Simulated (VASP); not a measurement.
Write the native input for VASP 6.6.1 that does the following.

```
Task                   : relaxation of cell and atoms
Functional             : PBE
Potentials or basis    : VASP PAW PBE potentials, release 64 (Co, Al)
Cutoff                 : 600 eV
k mesh                 : 14 × 14 × 14
Occupations            : fermi-dirac, width 0.08 eV
Spin                   : no spin polarisation
Target pressure        : 25 GPa
Dipole correction      : no
Further INCAR settings : ALGO = Normal; EDIFF = 1e-06; IBRION = 2; EDIFFG = -0.005; NSW = 60; ISIF = 3
```

The structure of AlCo (CsCl type) lies in POSCAR:

```
AlCo
1.0
    2.8187006697      0.0000000000      0.0000000000
    0.0000000000      2.8187006697      0.0000000000
    0.0000000000      0.0000000000      2.8187006697
Co Al
1 1
Direct
    0.0000000000      0.0000000000      0.0000000000
    0.5000000000      0.5000000000      0.5000000000
```

These files were run (other wordings do the same):

INCAR

```
SYSTEM = AlCo
  PREC = Accurate
  ENCUT = 600
  EDIFF = 1E-6
  ISMEAR = -1
  SIGMA = 0.08
  LREAL = .False.
  LASPH = .True.
  NELM = 60
  ALGO = Normal
  ISIF = 3
  LWAVE = .False.
  LCHARG = .False.
  GGA = PE
  IBRION = 2
  NSW = 60
  EDIFFG = -0.005
  PSTRESS = 250.0
```

KPOINTS

```
Automatic mesh
0
Gamma
  14 14 14
  0 0 0
```

Potentials or basis: VASP PAW PBE potentials, release 64 (Co, Al).

Launch:

```sh
$ cat potpaw_PBE.64/Co/POTCAR potpaw_PBE.64/Al/POTCAR > POTCAR
$ mpirun -np 1 vasp_std > vasp.out
```

Results of the run:

```yaml
Relaxed_volume: 10.39 Å³/atom
Relaxed_cell: a = 2.749 Å, b = 2.749 Å, c = 2.749 Å, α = 90.00°, β = 90.00°, γ = 90.00°
Space_group_after_relaxing_to_0.1_Å: Pm-3m (No. 221)
Energy_change_on_relaxing_the_run_minimises_the_enthalpy: +77.1 meV/atom
Ionic_steps: 4
Pressure_after_relaxing: 24.9 GPa
Band_gap_on_the_k_mesh: zero (bands 6 and 7 overlap by 2.66 eV)
```

Caveat: the cell is relaxed towards a set pressure, so the run minimises the enthalpy, not the energy; the run has no spin polarisation.

Wall time 30 s on 1 thread of Intel(R) Xeon(R) 6975P-C (Granite Rapids), on a shared host, peak memory 0.17 GiB.
